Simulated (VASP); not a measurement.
## Au: single point with LDA+U

Au:

```
Au
1.0
     2.24977    0.00000    0.00000
     0.00000    2.24977    0.00000
     0.00000    0.00000    2.24977
Au
1
Direct
  0.00000 0.00000 0.00000
```

This isn't the form of Au at room conditions, which is fcc.

* Program: VASP 6.6.1
* Task: single point
* Functional: LDA
* Potentials or basis: VASP PAW LDA potentials, release 64 (Au)
* Cutoff: 500 eV
* k mesh: 14 × 14 × 14
* Occupations: fermi-dirac, width 0.05 eV
* Spin: no spin polarisation
* Hubbard terms: Au d U = 5.0 eV

```
Pressure               : 259.6 GPa
Band gap on the k mesh : zero (an odd number of electrons rules out a gap without spin polarisation)
```

Levels at points of the mesh, in eV from the Fermi level:
```tsv
k point	band 2	band 3	band 4	band 5	band 6	band 7	band 8	band 9	band 10	band 11
(0.00, 0.00, 0.00)	-13.80	-13.67	-2.61	-2.61	-2.61	17.45	17.45	17.45	26.07	27.47
(0.50, 0.00, 0.00)	-11.50	-6.85	-6.85	-3.07	-2.18	5.54	16.01	21.98	25.32	25.32
(0.50, 0.50, 0.00)	-10.95	-6.06	-6.06	0.59	4.39	4.39	14.61	14.63	23.74	23.74
(0.50, 0.50, 0.50)	-12.42	-12.42	0.87	0.87	7.53	13.45	13.45	13.45	22.56	22.56
```

Eigenvalues of the final occupation matrices:
```
    site  spin  trace               eigenvalues
site 1 d     1   4.73  0.93 0.93 0.96 0.96 0.96
site 1 d     2   4.73  0.93 0.93 0.96 0.96 0.96
```

It took 5 s on 1 thread of Intel(R) Xeon(R) Platinum 8259CL CPU @ 2.50GHz (Skylake/Cascade Lake), with other jobs on the host, peak memory 0.12 GiB.

Caveat: the cell stands under pressure; spin-orbit coupling is left out, which moves the levels of the heavy elements; U without spin polarisation on a metal has little footing; the U is typed as a test and isn't derived for this compound.
